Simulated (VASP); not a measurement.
Set up this calculation in VASP 6.6.1, as the native input.

- Task: relaxation of cell and atoms
- Functional: r2SCAN
- Potentials or basis: VASP PAW PBE potentials, release 64 (Ag)
- Cutoff: 550 eV
- k mesh: 18 × 18 × 10
- Occupations: gaussian, width 0.1 eV
- Spin: no spin polarisation
- Target pressure: 90 GPa
- Dipole correction: no
- Further INCAR settings: ALGO = Normal; EDIFF = 1e-07; IBRION = 2; EDIFFG = -0.008; NSW = 70; ISIF = 3

Ag:

```
Ag
1.0
     2.60646    0.00000    0.00000
    -1.30323    2.25726    0.00000
     0.00000    0.00000    4.25817
Ag
2
Direct
  0.33333 0.66667 0.25000
  0.66667 0.33333 0.75000
```

This isn't the form of Ag at room conditions, which is fcc.

These files were run (other wordings do the same):

POSCAR

```
Ag
1.0
    2.6064570254      0.0000000000      0.0000000000
   -1.3032285127      2.2572579978      0.0000000000
    0.0000000000      0.0000000000      4.2581709279
Ag
2
Direct
    0.3333333333      0.6666666667      0.2500000000
    0.6666666667      0.3333333333      0.7500000000
```

INCAR.step1

```
ALGO = Normal
EDIFF = 1E-5
EDIFFG = -0.005
ENCUT = 550
GGA = PE
GGA_COMPAT = False
IBRION = 2
ISIF = 3
ISMEAR = 0
LASPH = True
LCHARG = False
LREAL = False
LWAVE = True
NELM = 120
NELMIN = 4
NSW = 100
PREC = Accurate
SIGMA = 0.1
```

INCAR.step2

```
ALGO = Normal
EDIFF = 1E-7
EDIFFG = -0.008
ENCUT = 550
GGA_COMPAT = False
IBRION = 2
ISIF = 3
ISMEAR = 0
ISTART = 1
LASPH = True
LCHARG = False
LMIXTAU = True
LREAL = False
LWAVE = False
METAGGA = R2SCAN
NELM = 120
NELMIN = 4
NSW = 70
PREC = Accurate
PSTRESS = 900.0
SIGMA = 0.1
```

KPOINTS

```
k-points
0
Gamma
  18 18 10
```

Potentials or basis: VASP PAW PBE potentials, release 64 (Ag).

Launch:

```console
$ cat potpaw_PBE.64/Ag/POTCAR > POTCAR
$ cp INCAR.step1 INCAR
$ mpirun -np 1 vasp_std > vasp.out
$ cp INCAR.step2 INCAR
$ mpirun -np 1 vasp_std > vasp.out
```

Results of the run:

The relaxed volume is 12.39 Å³/atom and the relaxed cell is a = 2.597 Å, b = 2.597 Å, c = 4.243 Å, α = 90.00°, β = 90.00°, γ = 120.00°. The space group after relaxing (to 0.1 Å) is P6_3/mmc (No. 194) and the energy change on relaxing (the run minimises the enthalpy) is +72.2 meV/atom. The ionic steps are 4 and the pressure after relaxing is 90.0 GPa. The band gap on the k mesh is zero (bands 11 and 12 overlap by 9.71 eV).

Caveat: the cell is relaxed towards a set pressure, so the run minimises the enthalpy, not the energy; the PAW data sets were made with another functional, which shifts forces and pressure a little.

Wall time 11 min on 1 thread of Intel(R) Xeon(R) 6975P-C (Granite Rapids), on a shared host, peak memory 0.21 GiB.
